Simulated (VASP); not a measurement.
Input of a VASP 6.6.1 run:

The input INCAR:

```
ALGO     = Normal         # electronic algorithm
EDIFF    = 1E-6           # SCF threshold, eV
ENCUT    = 410            # plane-wave cutoff, eV
GGA      = PS             # functional
GGA_COMPAT= False        
ISIF     = 2              # what is computed and relaxed
ISMEAR   = -1             # smearing method
ISYM     = 0            
LASPH    = True           # aspherical terms in the spheres
LCHARG   = True           # write CHGCAR
LELF     = True           # ELF
LREAL    = Auto         
LVHAR    = True         
LWAVE    = False          # write WAVECAR
NBANDS   = 177            # bands
NELM     = 120            # most SCF steps
PREC     = Accurate       # precision mode
SIGMA    = 0.05           # smearing width, eV
```

The input KPOINTS:

```
Automatic mesh
0
Gamma
  1 1 1
  0.25 0.25 0.25
```

Contents of POSCAR:

```
Al15GeP16
1.0
   10.9400000000      0.0000000000      0.0000000000
    0.0000000000     10.9400000000      0.0000000000
    0.0000000000      0.0000000000     10.9400000000
Al Ge P
30 2 32
Direct
    0.0003530000      0.9999870000      0.9999700000
    0.9976870000      0.9973620000      0.4980760000
    0.9970500000      0.4996750000      0.9977180000
    0.0020180000      0.5015170000      0.5019540000
    0.5000030000      0.9967490000      0.9977860000
    0.5018040000      0.0016620000      0.5019810000
    0.5013820000      0.5010390000      0.0007900000
    0.2513220000      0.2510400000      0.0000700000
    0.2490230000      0.7501570000      0.0005130000
    0.2511300000      0.7539620000      0.4993830000
    0.7504790000      0.2486840000      0.0004630000
    0.7542640000      0.2508380000      0.4993860000
    0.7504720000      0.7500930000      0.9974120000
    0.7458660000      0.7455320000      0.4975660000
    0.2500050000      0.0004650000      0.2505060000
    0.2512510000      0.9986970000      0.7524890000
    0.2524330000      0.5030970000      0.2489960000
    0.2459100000      0.5007600000      0.7553820000
    0.7507880000      0.0000840000      0.2494640000
    0.7499010000      0.9984530000      0.7494990000
    0.7548890000      0.5017740000      0.2478420000
    0.7460220000      0.4979580000      0.7467700000
    0.0007450000      0.2496600000      0.2504720000
    0.9989340000      0.2509020000      0.7524190000
    0.0002900000      0.7506020000      0.2494370000
    0.9988750000      0.7495240000      0.7494860000
    0.5032930000      0.2522110000      0.2490710000
    0.5011250000      0.2454680000      0.7552940000
    0.5021270000      0.7545850000      0.2478110000
    0.4982620000      0.7457930000      0.7468040000
    0.4877200000      0.4875270000      0.4859700000
    0.2503200000      0.2500030000      0.5043200000
    0.1260960000      0.1257580000      0.1250690000
    0.1240940000      0.1237780000      0.6265870000
    0.1232550000      0.6240210000      0.1242700000
    0.1278710000      0.6269580000      0.6253570000
    0.6242600000      0.1230330000      0.1243000000
    0.6273520000      0.1274760000      0.6253730000
    0.6270570000      0.6267130000      0.1252920000
    0.6163920000      0.6161160000      0.6168240000
    0.3765220000      0.3762600000      0.1259890000
    0.3711800000      0.3707970000      0.6389550000
    0.3750150000      0.8764870000      0.1246480000
    0.3760850000      0.8767320000      0.6255200000
    0.8768160000      0.3747120000      0.1246490000
    0.8769930000      0.3757920000      0.6255080000
    0.8750840000      0.8748910000      0.1240680000
    0.8727530000      0.8723470000      0.6237190000
    0.3766350000      0.1288180000      0.3760730000
    0.3750320000      0.1230570000      0.8772500000
    0.3734930000      0.6363450000      0.3691130000
    0.3750700000      0.6248600000      0.8765150000
    0.8760440000      0.1247700000      0.3746530000
    0.8747350000      0.1237320000      0.8747400000
    0.8776470000      0.6251260000      0.3753430000
    0.8723700000      0.6241110000      0.8713320000
    0.1291540000      0.3763240000      0.3760400000
    0.1233490000      0.3747050000      0.8772040000
    0.1250660000      0.8757050000      0.3746600000
    0.1240750000      0.8744250000      0.8747130000
    0.6365670000      0.3732570000      0.3692080000
    0.6251380000      0.3746930000      0.8764620000
    0.6254160000      0.8773390000      0.3753470000
    0.6244340000      0.8720730000      0.8713800000
```

Potentials or basis: VASP PAW PBE potentials, release 64 (Al, Ge_d, P).

Run with:

```bash
$ cat potpaw_PBE.64/Al/POTCAR potpaw_PBE.64/Ge_d/POTCAR potpaw_PBE.64/P/POTCAR > POTCAR
$ mpirun -np 1 vasp_std > vasp.out
```

(1) What does it give for the largest force?

(2) What does it give for the pressure?

(3) What does it give for the band gap on the k mesh?

Results:

(1) 0.486 eV/Å.

(2) 0.0 GPa.

(3) 0.09 eV.

Caveat: the PAW data sets were made with another functional, which shifts forces and pressure a little.

Run time: the PBEsol single point behind this (64 atoms in its input) took 11 min of wall time on one MPI rank of Intel Xeon Platinum 8375C (Ice Lake). The host was shared with other jobs.
